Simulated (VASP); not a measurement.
# TiGa10O18 (a cell with a defect) in VASP: single point with PBE

Aim: the single point of TiGa10O18 (a cell with a defect) with PBE.

All numbers are computed with VASP 6.6.1; they aren't measurements. Logs are shortened: lines on timing, memory, paths and dates and some standing lists are left out, and cuts for length are marked.

**1. The cell of the first run**

The cell holds a defect, 29 atoms: a = 9.250 Å, b = 5.877 Å, c = 6.416 Å, α = 103.29°, β = 103.90°, γ = 90.00°.

**2. Single point, PBE**

Contents of INCAR:

```
ALGO = Normal
EDIFF = 1E-6
ENCUT = 520
GGA = PE
GGA_COMPAT = False
ISIF = 2
ISMEAR = -1
LASPH = True
LCHARG = True
LELF = True
LREAL = False
LVHAR = True
LWAVE = False
NBANDS = 145
NELECT = 252.0
NELM = 120
PREC = Accurate
SIGMA = 0.01
```

Contents of KPOINTS:

```
Automatic mesh
0
Gamma
  2 2 2
  0.5 0.5 0.5
```

Contents of POSCAR:

```
TiGa10O18
1.0
    0.0000000000      9.2496621800      0.0000000000
   -1.3977182400      0.0000000000      5.7085775500
    6.2279771500     -1.5416103600      0.0067278600
Ti Ga O
1 10 18
Direct
    0.1295539000      0.7010192800      0.6923197500
    0.2250428800      0.3196153200      0.3278380000
    0.3057991900      0.2257663800      0.8353817100
    0.0270262800      0.7989962100      0.1761786100
    0.5517704700      0.3162598500      0.3268597600
    0.6385950500      0.1933665400      0.8093641600
    0.3739843000      0.7898437400      0.2055554000
    0.7679094000      0.6783937400      0.6807833800
    0.8849609400      0.3204875700      0.3162554200
    0.9688481800      0.2055101600      0.8176411800
    0.6894381700      0.7946065700      0.1774236300
    0.1721488900      0.7471375800      0.0147925100
    0.1621111900      0.2573026500      0.9995256400
    0.2486651000      0.4282943100      0.6524757500
    0.0575094500      0.5755830000      0.3489602700
    0.0524578400      0.1131054000      0.3185683000
    0.2519976300      0.9193701300      0.6717664000
    0.4980728000      0.7507393100      0.0238933200
    0.5020953100      0.2491976900      0.9883294000
    0.6270791600      0.4177580400      0.6454200700
    0.3847701300      0.5324507200      0.3242951100
    0.3863793300      0.1055164300      0.3440423300
    0.6304971300      0.9025262100      0.6387517200
    0.8325676500      0.7448012300      0.0081967500
    0.8344536300      0.2601474300      0.9933733300
    0.9424980900      0.4337587400      0.6526657500
    0.7308249500      0.5619811700      0.3420732800
    0.7240209600      0.1110585700      0.3138652100
    0.9525208000      0.8841305200      0.6860612200
```

Potentials or basis: VASP PAW PBE potentials, release 64 (Ti_sv, Ga_d, O).

The run is started by

```
$ cat potpaw_PBE.64/Ti_sv/POTCAR potpaw_PBE.64/Ga_d/POTCAR potpaw_PBE.64/O/POTCAR > POTCAR
$ mpirun -np 1 vasp_std > vasp.out
```

OUTCAR:

```text
EDIFF = 1E-6
   ENCUT = 520
   GGA = PE
   ISIF = 2
   ISMEAR = -1
   LASPH = True
   LREAL = False
   NELECT = 252.0
   NELM = 120
   PREC = Accurate

 ion  position               nearest neighbor table
   1  0.130  0.701  0.692-  17 1.76  14 1.95  29 1.96  12 1.96  15 2.09  26 2.27
   2  0.225  0.320  0.328-  21 1.94  22 1.95  16 1.99  14 1.99  13 1.99  15 2.17
   3  0.306  0.226  0.835-  19 1.83  14 1.85  17 1.86  13 1.87
   4  0.027  0.799  0.176-  24 1.85  16 1.85  12 1.87  15 1.88
   5  0.552  0.316  0.327-  20 1.94  21 2.00  28 2.00  22 2.01  19 2.05  27 2.17
   6  0.639  0.193  0.809-  23 1.80  20 1.85  19 1.88  25 1.89
   7  0.374  0.790  0.206-  18 1.80  21 1.84  22 1.85  12 1.95
   8  0.768  0.678  0.681-  23 1.85  20 1.95  24 1.99  27 2.07  29 2.08  26 2.17
   9  0.885  0.320  0.316-  28 1.93  25 1.96  16 1.97  27 2.02  26 2.04  15 2.13
  10  0.969  0.206  0.818-  25 1.85  13 1.87  26 1.87  29 1.87
  11  0.689  0.795  0.177-  18 1.79  28 1.86  24 1.89  27 1.90
  12  0.172  0.747  0.015-   4 1.87   7 1.95   1 1.96
  13  0.162  0.257  1.000-  10 1.87   3 1.87   2 1.99
  14  0.249  0.428  0.652-   3 1.85   1 1.95   2 1.99
  15  0.058  0.576  0.349-   4 1.88   1 2.09   9 2.13   2 2.17
  16  0.052  0.113  0.319-   4 1.85   9 1.97   2 1.99
  17  0.252  0.919  0.672-   1 1.76   3 1.86
  18  0.498  0.751  0.024-  11 1.79   7 1.80
  19  0.502  0.249  0.988-   3 1.83   6 1.88   5 2.05
  20  0.627  0.418  0.645-   6 1.85   5 1.94   8 1.95
  21  0.385  0.532  0.324-   7 1.84   2 1.94   5 2.00
  22  0.386  0.106  0.344-   7 1.85   2 1.95   5 2.01
  23  0.630  0.903  0.639-   6 1.80   8 1.85
  24  0.833  0.745  0.008-   4 1.85  11 1.89   8 1.99
  25  0.834  0.260  0.993-  10 1.85   6 1.89   9 1.96
  26  0.942  0.434  0.653-  10 1.87   9 2.04   8 2.17   1 2.27
  27  0.731  0.562  0.342-  11 1.90   9 2.02   8 2.07   5 2.17
  28  0.724  0.111  0.314-  11 1.86   9 1.93   5 2.00
  29  0.953  0.884  0.686-  10 1.87   1 1.96   8 2.08

  LATTYP: Found a triclinic cell.
 ALAT       =     5.8771994966
 B/A-ratio  =     1.6412011407
 C/A-ratio  =     2.7541529852
 COS(alpha) =     0.0064926560
 COS(beta)  =     0.5439765005
 COS(gamma) =     0.7621873503

  Lattice vectors:

 A1 = (   1.3977182400,   0.0000000000,  -5.7085775500)
 A2 = (   7.6256953900,  -1.5416103600,  -5.7018496900)
 A3 = (  -9.6605178200,  -6.1664414600, -11.4306108200)

Analysis of symmetry for initial positions (statically):
=====================================================================
 Subroutine PRICEL returns:
 Original cell was already a primitive cell.

 Routine SETGRP: Setting up the symmetry group for a
 triclinic supercell.

 Subroutine GETGRP returns: Found  1 space group operations
 (whereof  1 operations were pure point group operations)
 out of a pool of  2 trial point group operations.

The static configuration has the point symmetry C_1 .

Analysis of symmetry for dynamics (positions and initial velocities):
=====================================================================
 Subroutine PRICEL returns:
 Original cell was already a primitive cell.

 Routine SETGRP: Setting up the symmetry group for a
 triclinic supercell.

 Subroutine GETGRP returns: Found  1 space group operations
 (whereof  1 operations were pure point group operations)
 out of a pool of  2 trial point group operations.

The dynamic configuration has the point symmetry C_1 .

 Subroutine INISYM returns: Found  1 space group operations
 (whereof  1 operations are pure point group operations),
 and found     1 'primitive' translations

----------------------------------------------------------------------------------------

                                     Primitive cell

  volume of cell :     328.9392

  direct lattice vectors                    reciprocal lattice vectors
     0.000000000  9.249662180  0.000000000     0.026753887  0.108112056  0.006550563
    -1.397718240  0.000000000  5.708577550    -0.000189185  0.000000000  0.175128666
     6.227977150 -1.541610360  0.006727860     0.160523321  0.000000000  0.039303377

  length of vectors
     9.249662180  5.877199497  6.415941641     0.111565663  0.175128768  0.165264914

  position of ions in fractional coordinates (direct lattice)
     0.129553900  0.701019280  0.692319750
     0.225042880  0.319615320  0.327838000
     0.305799190  0.225766380  0.835381710
     0.027026280  0.798996210  0.176178610
     0.551770470  0.316259850  0.326859760
     0.638595050  0.193366540  0.809364160
[... 21 lines left out ...]
     0.724020960  0.111058570  0.313865210
     0.952520800  0.884130520  0.686061220

  ion indices of the primitive-cell ions
   primitive index   ion index
                 1           1
                 2           2
                 3           3
                 4           4
                 5           5
                 6           6
[... 21 lines left out ...]
                28          28
                29          29

----------------------------------------------------------------------------------------

 KPOINTS: Automatic mesh

Automatic generation of k-mesh.
 Grid dimensions read from file:
 generate k-points for:    2    2    2

 Generating k-lattice:

  Cartesian coordinates                     Fractional coordinates (reciprocal lattice)
     0.013376943  0.054056028  0.003275281     0.500000000  0.000000000  0.000000000
    -0.000094593  0.000000000  0.087564333     0.000000000  0.500000000  0.000000000
     0.080261660  0.000000000  0.019651688     0.000000000 -0.000000000  0.500000000

  Length of vectors
     0.055782831  0.087564384  0.082632457

  Shift w.r.t. Gamma in fractional coordinates (k-lattice)
     0.500000000  0.500000000  0.500000000

 Subroutine IBZKPT returns following result:
 ===========================================

 Found      4 irreducible k-points:

 Following reciprocal coordinates:
            Coordinates               Weight
  0.250000  0.250000  0.250000      2.000000
 -0.250000  0.250000  0.250000      2.000000
  0.250000 -0.250000  0.250000      2.000000
 -0.250000 -0.250000  0.250000      2.000000
   k-points           NKPTS =      4   k-points in BZ     NKDIM =      4   number of bands    NBANDS=    145
   number of dos      NEDOS =    301   number of ions     NIONS =     29
   total plane-waves  NPLWV = 161280
   dimension x,y,z NGX =    70 NGY =   48 NGZ =   48
   dimension x,y,z NGXF=   140 NGYF=   96 NGZF=   96
   ions per type =               1  10  18
   NGX,Y,Z   is equivalent  to a cutoff of  12.58, 13.58, 12.44 a.u.
   NGXF,Y,Z  is equivalent  to a cutoff of  25.16, 27.16, 24.87 a.u.
 SYSTEM =  unknown system
   PREC   = accura    normal or accurate (medium, high low for compatibility)
   ISTART =      0    job   : 0-new  1-cont  2-samecut
   ICHARG =      2    charge: 1-file 2-atom 10-const
   ISPIN  =      1    spin polarized calculation?
   LNONCOLLINEAR =      F non collinear calculations
   LSORBIT =      F    spin-orbit coupling
   LASPH  =      T    aspherical Exc in radial PAW
   ENCUT  =  520.0 eV  38.22 Ry    6.18 a.u.  17.20 10.93 11.93*2*pi/ulx,y,z
   NELM   =    120;   NELMIN=  2; NELMDL= -5     # of ELM steps
   EDIFF  = 0.1E-05   stopping-criterion for ELM
   LREAL  =      F    real-space projection
   EDIFFG = 0.1E-04   stopping-criterion for IOM
   NSW    =      0    number of steps for IOM
   IBRION =     -1    ionic relax: 0-MD 1-quasi-New 2-CG
   NFREE  =      0    steps in history (QN), initial steepest desc. (CG)
   ISIF   =      2    stress and relaxation
   ISYM   =      2    0-nonsym 1-usesym 2-fastsym
   POTIM  = 0.5000    time-step for ionic-motion
   TEBEG  =    0.0;   TEEND  =   0.0 temperature during run
   PSTRESS=    0.0 pullay stress
   NELECT =     252.0000    total number of electrons
   NUPDOWN=      -1.0000    fix difference up-down
   EMIN   =  10.00;   EMAX   =-10.00  energy-range for DOS
   EFERMI =   0.00;   METHOD = LEGACY
   ISMEAR =    -1;   SIGMA  =   0.01  broadening in eV -4-tet -1-fermi 0-gaus
   EFERMI_NEDOS =   21; number of points for ismear=-14 and -15
   IALGO  =     38    algorithm
   IMIX   =      4    mixing-type and parameters
     AMIX     =   0.40;   BMIX     =  1.00
     AMIX_MAG =   1.60;   BMIX_MAG =  1.00
  volume/ion in A,a.u.               =      11.34        76.54
  Fermi-wavevector in a.u.,A,eV,Ry     =   1.497970  2.830753 30.530307  2.243914
  Thomas-Fermi vector in A             =   2.609789
   LORBIT       =      0    0 simple, 1 ext, 2 COOP (PROOUT), +10 PAW based schemes
   GGA     = PE    functional components
   LHFCALC =     F    Hartree Fock is set to
   AEXX    =    0.0000 exact exchange contribution
   IVDW    =     0    specifies the selected vdW correction
   LEPSILON=     F    determine dielectric tensor
   LRPA    =     F    only Hartree local field effects (RPA)
 non-spin polarized calculation
  energy-cutoff  :      520.00
  volume of cell :      328.94
 maximum number of plane-waves:      8867
 NGX is ok and might be reduce to    70
   NGX = 35   NGY = 21   NGZ = 23

 number of electron     251.9999980 magnetization

 Free energy of the ion-electron system (eV)
  ---------------------------------------------------
  ext. energy  EPLUGINS =         0.00000000
  ---------------------------------------------------
  free energy    TOTEN  =      -171.19487767 eV

  energy without entropy =     -171.19487767  energy(sigma->0) =     -171.19487767

 E-fermi :   3.7819     XC(G=0): -11.1303

 val. band max:        3.4763054879   @ k =   0.2500   0.2500   0.2500
 cond. band min:       6.0895829866   @ k =   0.2500  -0.2500   0.2500
 fundamental gap:      2.6132774987
 Fermi energy:         3.7819491372

 k-point     1 :       0.2500    0.2500    0.2500
  band No.  band energies     occupation
      1     -53.4346      2.00000
      2     -29.7742      2.00000
      3     -29.7269      2.00000
      4     -29.6724      2.00000
      5     -15.3213      2.00000
      6     -15.0634      2.00000
[... 130 lines left out ...]
    137       9.4954      0.00000
    138       9.7543      0.00000

 k-point     2 :      -0.2500    0.2500    0.2500
  band No.  band energies     occupation
      1     -53.4346      2.00000
      2     -29.7742      2.00000
      3     -29.7269      2.00000
      4     -29.6724      2.00000
      5     -15.3610      2.00000
      6     -14.9502      2.00000
[... 130 lines left out ...]
    137       9.4715      0.00000
    138       9.5910      0.00000

 k-point     3 :       0.2500   -0.2500    0.2500
  band No.  band energies     occupation
      1     -53.4346      2.00000
      2     -29.7742      2.00000
      3     -29.7269      2.00000
      4     -29.6724      2.00000
      5     -15.4125      2.00000
      6     -15.0694      2.00000
[... 130 lines left out ...]
    137       9.6048      0.00000
    138       9.7818      0.00000

 k-point     4 :      -0.2500   -0.2500    0.2500
  band No.  band energies     occupation
      1     -53.4346      2.00000
      2     -29.7742      2.00000
      3     -29.7269      2.00000
      4     -29.6724      2.00000
      5     -15.4382      2.00000
      6     -14.9985      2.00000
[... 130 lines left out ...]
    137       9.5875      0.00000
    138       9.6793      0.00000
 [bands above 138 left out]

------------------------ aborting loop because EDIFF is reached ----------------------------------------

  FORCE on cell =-STRESS in cart. coord.  units (eV):
  Direction    XX          YY          ZZ          XY          YZ          ZX
  --------------------------------------------------------------------------------------
  -------------------------------------------------------------------------------------
  Total       23.6549552     23.8118947     26.2134321     -0.5103862      0.1138221     -0.3240540
  in kB      115.2171344    115.9815459    127.6788102     -2.4859582      0.5543980     -1.5783829
  external PRESSURE =     119.6258302 kB  Pullay stress =       0.0000000 kB

 VOLUME and BASIS-vectors are now :
 -----------------------------------------------------------------------------
  energy-cutoff  :      520.00
  volume of cell :      328.94
      direct lattice vectors                 reciprocal lattice vectors
     0.000000000  9.249662180  0.000000000     0.026753887  0.108112056  0.006550563
    -1.397718240  0.000000000  5.708577550    -0.000189185  0.000000000  0.175128666
     6.227977150 -1.541610360  0.006727860     0.160523321  0.000000000  0.039303377

 POSITION                                       TOTAL-FORCE (eV/Angst)
 -----------------------------------------------------------------------------------
      3.33192      0.13104      4.00648         0.011805     -0.030328     -0.111168
      1.59504      1.57617      1.82675        -0.000052     -0.009954      0.013411
      4.88718      1.54071      1.29443        -0.010863      0.017895     -0.000154
     -0.01954     -0.02161      4.56232         0.008029     -0.014295      0.037893
      1.59363      4.59980      1.80759         0.015790      0.013475      0.003915
      4.77043      4.65906      1.10929        -0.021321     -0.017044     -0.017486
[... 21 lines left out ...]
      1.79952      6.21309      0.63610         0.021599     -0.033351     -0.015121
      3.03701      7.75286      5.05174        -0.022707     -0.006492      0.018871
 -----------------------------------------------------------------------------------
    total drift:                               -0.002975     -0.001422      0.000755

  FREE ENERGIE OF THE ION-ELECTRON SYSTEM (eV)
  ---------------------------------------------------
  free  energy   TOTEN  =      -171.1948776706 eV

  energy  without entropy=     -171.1948776706  energy(sigma->0) =     -171.19487767
```

Run time: 6.1 min. Hardware: 1 thread of AMD EPYC 7R13 (Zen 3), shared host; peak memory 0.41 GiB.

Results:

```
Free energy   : -171.1949 eV
Largest force : 0.116 eV/Å
```

Forces on the atoms (eV/Å):
```
Ti   0.012 -0.030 -0.111
Ga   0.000 -0.010  0.013
Ga  -0.011  0.018  0.000
Ga   0.008 -0.014  0.038
Ga   0.016  0.013  0.004
Ga  -0.021 -0.017 -0.017
Ga   0.030 -0.003  0.005
Ga   0.008  0.011 -0.005
Ga   0.009  0.005  0.012
Ga  -0.025 -0.015 -0.017
Ga   0.004  0.008  0.004
O   -0.020  0.054  0.021
O    0.011  0.023  0.022
O   -0.004  0.033  0.003
O   -0.003 -0.018 -0.010
O    0.042 -0.075 -0.073
O   -0.023  0.023  0.042
O   -0.061  0.036 -0.003
O    0.031 -0.023 -0.011
O    0.002 -0.035  0.013
O    0.009 -0.016  0.025
O    0.014 -0.019 -0.043
O   -0.005 -0.069  0.032
O   -0.020  0.033 -0.007
O    0.024  0.076  0.018
O   -0.014  0.028  0.027
O   -0.012  0.022  0.016
O    0.022 -0.033 -0.015
O   -0.023 -0.006  0.019
```

Caveat: the k points lie up to 0.55 Å⁻¹ apart; the cell carries a net charge on a neutralising background, which shifts energy and pressure; the cell is charged against a uniform background, so pressure and absolute levels hang on convention.
